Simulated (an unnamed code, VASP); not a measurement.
# La2AgS4: VASP beside the unnamed code

File INCAR:

```
SYSTEM = La2AgS4
PREC = Accurate
ENCUT = 520
EDIFF = 1E-6
ISMEAR = 0
SIGMA = 0.1
LREAL = .False.
LASPH = .True.
NELM = 150
ALGO = Normal
ISIF = 2
LWAVE = .False.
LCHARG = .False.
ISPIN = 2
MAGMOM = 0 0 1 0 0 0 0
LORBIT = 11
LMAXMIX = 6
GGA = PE
NBANDS = 42
```

KPOINTS

```
regular mesh
0
Gamma
  4 4 4
  0 0 0
```

File POSCAR:

```
La2AgS4
1.0
    0.0000000000      4.6717573200      4.6717573200
    4.6717573200      0.0000000000      4.6717573200
    4.6717573200      4.6717573200      0.0000000000
La Ag S
2 1 4
Direct
    0.0000000000      0.0000000000      0.0000000000
    0.2500000000      0.2500000000      0.2500000000
    0.5000000000      0.5000000000      0.5000000000
    0.8237745200      0.8237745200      0.8237745200
    0.8237745200      0.8237745200      0.5286764400
    0.8237745200      0.5286764400      0.8237745200
    0.5286764400      0.8237745200      0.8237745200
```

Input for the unnamed code:

```yaml
crystal:
  lattice:
    - [0.0, 4.67175732, 4.67175732]
    - [4.67175732, 0.0, 4.67175732]
    - [4.67175732, 4.67175732, 0.0]
  atoms:
    - { symbol: La, position: [0.0, 0.0, 0.0] }
    - { symbol: La, position: [0.25, 0.25, 0.25] }
    - { symbol: Ag, position: [0.5, 0.5, 0.5], spin: 1.0 }
    - { symbol: S, position: [0.82377452, 0.82377452, 0.82377452] }
    - { symbol: S, position: [0.82377452, 0.82377452, 0.52867644] }
    - { symbol: S, position: [0.82377452, 0.52867644, 0.82377452] }
    - { symbol: S, position: [0.52867644, 0.82377452, 0.82377452] }
basis:
  ecutwfc: 420
kpoints:
  mp_grid: { grid: [4, 4, 4] }
hamiltonian:
  xc: pbe
scf:
  occupations: { method: gaussian, width: 0.1 }
  lower_state_search: "off"
output:
  forces: true
  stress: true
  eigenvalues: true
  populations: true
magnetization:
  spin_polarized: true
```

Alike in both runs: task single point; functional PBE; k mesh 4 × 4 × 4; occupations gaussian, width 0.1 eV; collinear spin.

|  | VASP | unnamed code |
| --- | --- | --- |
| version | VASP 6.6.1 | unnamed code |
| potentials or method | VASP PAW PBE potentials, release 64 (La, Ag, S) | scalar-relativistic, plane waves, PAW |
| plane-wave cutoff (eV) | 520 | 420 |
| valence electrons in the cell | 57 | 65 |

|  | VASP | unnamed code | unnamed code less VASP |
| --- | --- | --- | --- |
| gap on the k mesh at the Fermi level (eV) | none | none | - |
| pressure (GPa) | 11.4 | 12.0 | +0.68 |
| rms of the force components (eV/Å) | 6.210 | 6.436 | +0.2254 |
| net moment per atom (μB) | 0.00 | 0.00 | 0.000 |

Atom by atom the forces differ by 0.225 eV/Å (rms over components). A gap of «none» marks a metal or a gap that the smearing closes. VASP's potentials hold 57 valence electrons a cell and the unnamed code's 65, so a difference there can come from the potentials and not from the codes. The unnamed code's warnings: seeded moment not kept.

Neither program's run includes spin-orbit coupling.

Run times:

- unnamed code: 67 s of wall time on 1 thread of an Arm Neoverse N1, started by `dft run input.yaml --threads 1 --pin off --max-ram 2560MiB --backend cpu --events-out ev --progress --plain --runs-dir out`.

Each run was timed once on a host shared with other jobs, which can slow it. A time includes anything else that the run computed. The unnamed code was a development build. These times show the scale of the cost.
